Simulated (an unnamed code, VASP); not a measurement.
# One calculation of Fe, two programs

The input INCAR:

```
PREC = Accurate ; ENCUT = 600
EDIFF = 1E-6 ; ISMEAR = -1
SIGMA = 0.1 ; LREAL = F
LASPH = T ; NELM = 100
ALGO = Normal ; ISIF = 3
LWAVE = F ; LCHARG = F
GGA = CA ; IBRION = 2
NSW = 80 ; EDIFFG = -0.01
```

File KPOINTS:

```
regular mesh
0
Gamma
  15 15 15
```

File POSCAR:

```
Fe
1.0
   -1.4332500000      1.4332500000      1.4332500000
    1.4332500000     -1.4332500000      1.4332500000
    1.4332500000      1.4332500000     -1.4332500000
Fe
1
Direct
    0.0000000000      0.0000000000      0.0000000000
```

Input for the unnamed code:

```yaml
crystal:
  lattice:
    - [-1.43325, 1.43325, 1.43325]
    - [1.43325, -1.43325, 1.43325]
    - [1.43325, 1.43325, -1.43325]
  atoms:
    - { symbol: Fe, position: [0.0, 0.0, 0.0] }
hamiltonian:
  xc: lda
  pseudopotentials:
    kind: paw
    paw:
      Fe: "pseudopotentials/Fe.paw"
basis:
  ecutwfc: 420
  fft_grid_basis: typed
kpoints:
  mp_grid: { grid: [15, 15, 15], shift: [0, 0, 0] }
magnetization:
  spin_polarized: false
scf:
  occupations: { method: fermi_dirac, width: 0.1 }
relax:
  max_steps: 60
  f_tol: 0.01
  cell: {}
```

Alike in both runs: task relaxation of cell and atoms; functional LDA; k mesh 15 × 15 × 15; occupations fermi-dirac, width 0.1 eV; no spin polarisation.

|  | VASP | unnamed code |
| --- | --- | --- |
| version | VASP 6.6.1 | unnamed code |
| potentials or method | VASP PAW LDA potentials, release 64 (Fe), cutoff 600 eV | plane waves (420 eV) with PAW, scalar-relativistic |
| valence electrons in the cell | 8 | 16 |

```tsv
	VASP	unnamed code	unnamed code less VASP
relaxed volume (Å³/atom)	9.82	9.84	+0.015
relaxed cell length with the largest relative difference (Å)	2.337	2.338	+0.0012
```

LDA's correlation is that of Perdew and Zunger in VASP and of Perdew and Wang (1992) in the unnamed code. VASP's potentials hold 8 valence electrons a cell and the unnamed code's 16, so a difference there can come from the potentials and not from the codes.

Noted on VASP's run: the volume moved by over 15 %.
